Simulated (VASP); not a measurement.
The system is SiAs5.

```
CELL_PARAMETERS angstrom
5.08819 0.00000 0.00000
-2.54410 4.40650 0.00000
0.00000 0.00000 5.11645
ATOMIC_POSITIONS crystal
Si 0.00000 0.00000 0.50000
As 0.69865 0.00000 0.00000
As 0.00000 0.69865 0.00000
As 0.30135 0.30135 0.00000
As 0.33333 0.66667 0.50000
As 0.66667 0.33333 0.50000
```

The cell was generated, and may not be a known phase.

| Item | Value |
| --- | --- |
| Program | VASP 6.6.1 |
| Task | relaxation of cell and atoms |
| Functional | PBE |
| Potentials or basis | VASP PAW PBE potentials, release 64 (Si, As) |
| Cutoff | 600 eV |
| k mesh | 12 × 12 × 8 |
| Occupations | gaussian, width 0.1 eV |
| Spin | no spin polarisation |

At the start: pressure -0.1 GPa; volume 19.12 Å³/atom.

Q: Where does the relaxation end?

A: Over 8 steps the energy falls by 4.3 meV/atom and the volume is 19.39 Å³/atom (+1.4 %); space group P-62m (No. 189, to 0.1 Å) before and after.

Step by step:
| step | energy change (eV) | largest force (eV/Å) | pressure (GPa) | volume (Å³) |
| --- | --- | --- | --- | --- |
| 1 | 0.0000 | 0.2507 | -0.08 | 114.72 |
| 2 | -0.0106 | 0.1891 | 0.19 | 114.56 |
| 3 | -0.0181 | 0.0766 | 0.70 | 114.29 |
| 4 | -0.0237 | 0.0745 | -0.14 | 116.01 |
| 5 | -0.0237 | 0.0742 | -0.24 | 116.22 |
| 6 | -0.0255 | 0.0113 | 0.02 | 116.31 |
| 7 | -0.0255 | 0.0090 | 0.01 | 116.31 |
| 8 | -0.0256 | 0.0030 | -0.02 | 116.34 |

Final structure:
```
Si As
1.0
     5.13568    0.00000    0.00000
    -2.56784    4.44763    0.00000
     0.00000    0.00000    5.09328
Si As
1 5
Direct
  0.00000 0.00000 0.50000
  0.70964 0.00000 0.00000
  0.00000 0.70964 0.00000
  0.29036 0.29036 0.00000
  0.33333 0.66667 0.50000
  0.66667 0.33333 0.50000
```

Caveat: the highest band is partly filled, so the run has too few bands.

Cost: the PBE cell relaxation behind this (6 atoms in its input) took 7.3 min of wall time on one MPI rank of Intel Xeon 6975P-C (Granite Rapids). Launch command: `mpirun -np 1 vasp_std > vasp.out`. The host was shared, so the time is rough.
